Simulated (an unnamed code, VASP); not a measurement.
## Two plane-wave programs on BN

```
CELL_PARAMETERS angstrom
2.51215 0.00000 0.00000
-1.25607 2.17558 0.00000
0.00000 0.00000 8.35190
ATOMIC_POSITIONS crystal
B 0.00000 0.00000 0.50000
B 0.33333 0.66667 0.00000
N 0.33333 0.66667 0.50000
N 0.66667 0.33333 0.00000
```

Alike in both runs: task relaxation of cell and atoms; functional PBE; k mesh 12 × 12 × 4; occupations gaussian, width 0.02 eV; no spin polarisation.

|  | VASP | unnamed code |
| --- | --- | --- |
| version | VASP 6.6.1 | unnamed code |
| potentials or method | VASP PAW PBE potentials, release 64 (B_h, N_h) | scalar-relativistic, plane waves, PAW |
| plane-wave cutoff (eV) | 1330 | 420 |
| valence electrons in the cell | 16 | 16 |

The unnamed code gave:

```
gap on the k mesh at the Fermi level, each at its own relaxed structure (eV)  : 4.39
relaxed volume (Å³/atom)                                                      : 11.41
relaxed length of the cell vector where the two differ most in proportion (Å) : 2.512
```

**Question.** Which values does VASP return?

**Answer.** gap on the k mesh at the Fermi level, each at its own relaxed structure (eV): 4.39; relaxed volume (Å³/atom): 11.40; relaxed length of the cell vector where the two differ most in proportion (Å): 2.511.

Cost of the runs:

- unnamed code: 5.7 s of wall time on 1 thread of an Intel Xeon at 2.7 GHz, started by `dft run input.yaml --threads 1 --pin off --max-ram 2560MiB --backend cpu --events-out ev --progress --plain --runs-dir out`.

Each time is that of a single run on a shared host, so it is rough. The unnamed code's time covers its whole relaxation, of 2 steps. The unnamed code was a development build. These times show the scale of the cost.
